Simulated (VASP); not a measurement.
# Ti (P6_3/mmc) in VASP: relaxation of cell and atoms with PBE

Aim: the relaxation of cell and atoms of Ti with PBE.

Program: VASP 6.6.1. These are calculated values, not measurements. Logs are shortened: lines on timing, memory, paths and dates and some standing lists are left out, and cuts for length are marked.

**1. The cell of the first run**

It takes space group P6_3/mmc (No. 194, hexagonal). Conventional cell: a = 2.950 Å, b = 2.950 Å, c = 4.680 Å, α = 90.00°, β = 90.00°, γ = 120.00°. Ti (site symmetry -6m2) has 12 Ti at 2.89 to 2.95 Å within 3.8 Å.

**2. Relaxation of cell and atoms, PBE**

File INCAR:

```
SYSTEM = Ti
ALGO     = Fast           ! electronic algorithm
EDIFF    = 1E-6           ! SCF threshold, eV
EDIFFG   = -0.01          ! ionic threshold
ENCUT    = 600            ! plane-wave cutoff, eV
GGA      = PE             ! functional
IBRION   = 2              ! ionic algorithm
ISIF     = 3              ! what is computed and relaxed
ISMEAR   = 1              ! smearing method
LASPH    = .TRUE.         ! aspherical terms in the spheres
LCHARG   = .FALSE.        ! write CHGCAR
LREAL    = .FALSE.        ! projectors in reciprocal space
LWAVE    = .FALSE.        ! write WAVECAR
NELM     = 100            ! most SCF steps
NSW      = 80             ! ionic steps
PREC     = Accurate       ! precision mode
SIGMA    = 0.1            ! smearing width, eV
```

File KPOINTS:

```
k-points
0
G
  27 27 14
  0 0 0
```

File POSCAR:

```
Ti
1.0
    2.9500000000      0.0000000000      0.0000000000
   -1.4750000000      2.5547749412      0.0000000000
    0.0000000000      0.0000000000      4.6800000000
Ti
2
Direct
    0.3333333333      0.6666666667      0.2500000000
    0.6666666667      0.3333333333      0.7500000000
```

Potentials or basis: VASP PAW PBE potentials, release 64 (Ti_sv).

Started as:

```console
> cat potpaw_PBE.64/Ti_sv/POTCAR > POTCAR
> mpirun -np 1 vasp_std > vasp.out
```

OUTCAR:

```text
SYSTEM = Ti
   EDIFF = 1E-6
   EDIFFG = -0.01
   ENCUT = 600
   GGA = PE
   IBRION = 2
   ISIF = 3
   ISMEAR = 1
   LASPH = .TRUE.
   LREAL = .FALSE.
   NELM = 100
   NSW = 80
   PREC = Accurate

 ion  position               nearest neighbor table
   1  0.333  0.667  0.250-   2 2.89   2 2.89   2 2.89   2 2.89   2 2.89   2 2.89
   2  0.667  0.333  0.750-   1 2.89   1 2.89   1 2.89   1 2.89   1 2.89   1 2.89

  LATTYP: Found a hexagonal cell.
 ALAT       =     2.9500000000
 C/A-ratio  =     1.5864406780

  Lattice vectors:

 A1 = (   2.9500000000,   0.0000000000,   0.0000000000)
 A2 = (  -1.4750000000,   2.5547749412,   0.0000000000)
 A3 = (   0.0000000000,   0.0000000000,   4.6800000000)

Analysis of symmetry for initial positions (statically):
=====================================================================
 Subroutine PRICEL returns:
 Original cell was already a primitive cell.

 Routine SETGRP: Setting up the symmetry group for a
 hexagonal supercell.

 Subroutine GETGRP returns: Found 24 space group operations
 (whereof 12 operations were pure point group operations)
 out of a pool of 24 trial point group operations.

The static configuration has the point symmetry D_3d.
 The point group associated with its full space group is D_6h.

Analysis of symmetry for dynamics (positions and initial velocities):
=====================================================================
 Subroutine PRICEL returns:
 Original cell was already a primitive cell.

 Routine SETGRP: Setting up the symmetry group for a
 hexagonal supercell.

 Subroutine GETGRP returns: Found 24 space group operations
 (whereof 12 operations were pure point group operations)
 out of a pool of 24 trial point group operations.

The dynamic configuration has the point symmetry D_3d.
 The point group associated with its full space group is D_6h.

 Subroutine INISYM returns: Found 24 space group operations
 (whereof 12 operations are pure point group operations),
 and found     1 'primitive' translations

----------------------------------------------------------------------------------------

                                     Primitive cell

  volume of cell :      35.2712

[... 111 lines left out ...]
  Thomas-Fermi vector in A             =   2.558722
   LORBIT       =      0    0 simple, 1 ext, 2 COOP (PROOUT), +10 PAW based schemes
   GGA     = PE    functional components
   LHFCALC =     F    Hartree Fock is set to
   AEXX    =    0.0000 exact exchange contribution
   IVDW    =     0    specifies the selected vdW correction
   LEPSILON=     F    determine dielectric tensor
   LRPA    =     F    only Hartree local field effects (RPA)
 conjugate gradient relaxation of ions
 non-spin polarized calculation
 RMM-DIIS sequential band-by-band and
 Methfessel and Paxton  Order N= 1 SIGMA  =   0.10
  energy-cutoff  :      600.00
  volume of cell :       35.27
 maximum number of plane-waves:      1194
 NGX is ok and might be reduce to    24

--------------------------------------- Ionic step        1  -------------------------------------------

 number of electron      23.9999997 magnetization

 Free energy of the ion-electron system (eV)
  ---------------------------------------------------
  ext. energy  EPLUGINS =         0.00000000
  ---------------------------------------------------
  free energy    TOTEN  =       -15.66846301 eV

  energy without entropy =      -15.66922322  energy(sigma->0) =      -15.66871641

------------------------ aborting loop because EDIFF is reached ----------------------------------------

  FORCE on cell =-STRESS in cart. coord.  units (eV):
  Direction    XX          YY          ZZ          XY          YZ          ZX
  --------------------------------------------------------------------------------------
  -------------------------------------------------------------------------------------
  Total       -0.4120154     -0.4120154     -0.4710916      0.0000000     -0.0000000      0.0000000
  in kB      -18.7155914    -18.7155914    -21.3990981      0.0000000     -0.0000000      0.0000000
  external PRESSURE =     -19.6100936 kB  Pullay stress =       0.0000000 kB
[... 89 lines left out ...]
  FREE ENERGIE OF THE ION-ELECTRON SYSTEM (eV)
  ---------------------------------------------------
  free  energy   TOTEN  =       -15.6717710124 eV

  energy  without entropy=      -15.6724743458  energy(sigma->0) =      -15.67200546

[... ionic steps 4 to 34 ...]

--------------------------------------- Ionic step       35  -------------------------------------------

 number of electron      23.9999993 magnetization

------------------------ aborting loop because EDIFF is reached ----------------------------------------
[... 67 lines left out ...]
--------------------------------------- Ionic step       37  -------------------------------------------

 number of electron      23.9999993 magnetization

 Free energy of the ion-electron system (eV)
  ---------------------------------------------------
  ext. energy  EPLUGINS =         0.00000000
  ---------------------------------------------------
  free energy    TOTEN  =       -15.67180014 eV

  energy without entropy =      -15.67248535  energy(sigma->0) =      -15.67202854

 E-fermi :   8.3686     XC(G=0): -11.5040

 val. band max:        8.3674836428   @ k =   0.3333   0.2222   0.2857
 cond. band min:       8.3702318626   @ k =   0.0741   0.0741   0.4286
 fundamental gap:      0.0027482198
 Fermi energy:         8.3686096279

 k-point     1 :       0.0000    0.0000    0.0000
  band No.  band energies     occupation
      1     -48.5108      2.00000
      2     -48.3727      2.00000
      3     -25.1036      2.00000
      4     -24.4541      2.00000
      5     -24.4541      2.00000
      6     -24.3912      2.00000
[... 433 lines left out ...]
      3     -24.8695      2.00000
      4     -24.8502      2.00000
      5     -24.7529      2.00000
      6     -24.5837      2.00000
[... 8 lines left out ...]
     15       9.3428     -0.00000
     16      11.3539      0.00000

 [... further k-points ...]

------------------------ aborting loop because EDIFF is reached ----------------------------------------

  FORCE on cell =-STRESS in cart. coord.  units (eV):
  Direction    XX          YY          ZZ          XY          YZ          ZX
  --------------------------------------------------------------------------------------
  -------------------------------------------------------------------------------------
  Total        0.0099902      0.0099902      0.0184034     -0.0000000      0.0000000      0.0000000
  in kB        0.4614189      0.4614189      0.8499970     -0.0000000      0.0000000      0.0000000
  external PRESSURE =       0.5909449 kB  Pullay stress =       0.0000000 kB
[... 17 lines left out ...]
  FREE ENERGIE OF THE ION-ELECTRON SYSTEM (eV)
  ---------------------------------------------------
  free  energy   TOTEN  =       -15.6718001401 eV

  energy  without entropy=      -15.6724853475  energy(sigma->0) =      -15.67202854

 reached required accuracy - stopping structural energy minimisation
```

Wall time 57 min (1 thread of Intel Xeon Platinum 8488C (Sapphire Rapids), shared host); peak memory 0.53 GiB.

What came out:

* Free energy: -15.6718 eV
* Relaxed volume: 17.34 Å³/atom
* Relaxed cell: a = 2.936 Å, b = 2.936 Å, c = 4.645 Å, α = 90.00°, β = 90.00°, γ = 120.00°
* Space group after relaxing (to 0.1 Å): P6_3/mmc (No. 194)
* Energy gained by relaxing: 1.7 meV/atom
* Ionic steps: 37
* Pressure after relaxing: 0.1 GPa
* Band gap on the k mesh: zero (bands 12 and 13 overlap by 1.13 eV)

The path:
| step | energy change (eV) | largest force (eV/Å) | pressure (GPa) | volume (Å³) |
| --- | --- | --- | --- | --- |
| 1 | 0.0000 | 0.0000 | -1.96 | 35.27 |
| 2 | -0.0007 | 0.0000 | 1.52 | 34.18 |
| 3 | -0.0033 | 0.0000 | 0.04 | 34.72 |
| 4 | -0.0033 | 0.0000 | -0.03 | 34.73 |
| 5 | -0.0033 | 0.0000 | -0.12 | 34.73 |
| 6 | -0.0033 | 0.0000 | -0.13 | 34.73 |
| 7 | -0.0033 | 0.0000 | -0.15 | 34.71 |
| 8 | -0.0033 | 0.0000 | -0.09 | 34.66 |
| 9 | -0.0033 | 0.0000 | 0.12 | 34.64 |
| 10 | -0.0033 | 0.0000 | 0.13 | 34.65 |
| 11 | -0.0033 | 0.0000 | 0.18 | 34.65 |
| 12 | -0.0033 | 0.0000 | 0.09 | 34.66 |
| 13 | -0.0033 | 0.0000 | 0.14 | 34.66 |
| 14 | -0.0033 | 0.0000 | 0.13 | 34.66 |
| 15 | -0.0033 | 0.0000 | 0.12 | 34.66 |
| 16 | -0.0033 | 0.0000 | 0.10 | 34.66 |
| 17 | -0.0033 | 0.0000 | 0.10 | 34.66 |
| 18 | -0.0033 | 0.0000 | 0.10 | 34.66 |
| 19 | -0.0033 | 0.0000 | 0.09 | 34.66 |
| 20 | -0.0033 | 0.0000 | 0.09 | 34.66 |
| 21 | -0.0033 | 0.0000 | 0.08 | 34.66 |
| 22 | -0.0033 | 0.0000 | 0.09 | 34.66 |
| 23 | -0.0033 | 0.0000 | 0.08 | 34.66 |
| 24 | -0.0033 | 0.0000 | 0.08 | 34.66 |
| 25 | -0.0033 | 0.0000 | 0.08 | 34.66 |
| 26 | -0.0033 | 0.0000 | 0.08 | 34.66 |
| 27 | -0.0033 | 0.0000 | 0.05 | 34.68 |
| 28 | -0.0033 | 0.0000 | 0.07 | 34.71 |
| 29 | -0.0032 | 0.0000 | -0.30 | 34.78 |
| 30 | -0.0033 | 0.0000 | -0.16 | 34.73 |
| 31 | -0.0033 | 0.0000 | -0.20 | 34.72 |
| 32 | -0.0033 | 0.0000 | -0.08 | 34.72 |
| 33 | -0.0033 | 0.0000 | -0.08 | 34.69 |
| 34 | -0.0033 | 0.0000 | 0.09 | 34.63 |
| 35 | -0.0033 | 0.0000 | 0.16 | 34.66 |
| 36 | -0.0033 | 0.0000 | 0.10 | 34.68 |
| 37 | -0.0033 | 0.0000 | 0.06 | 34.69 |

Final structure:
```
Ti
1.0
     2.93640    0.00000    0.00000
    -1.46820    2.54300    0.00000
     0.00000    0.00000    4.64547
Ti
2
Direct
  0.33333 0.66667 0.25000
  0.66667 0.33333 0.75000
```
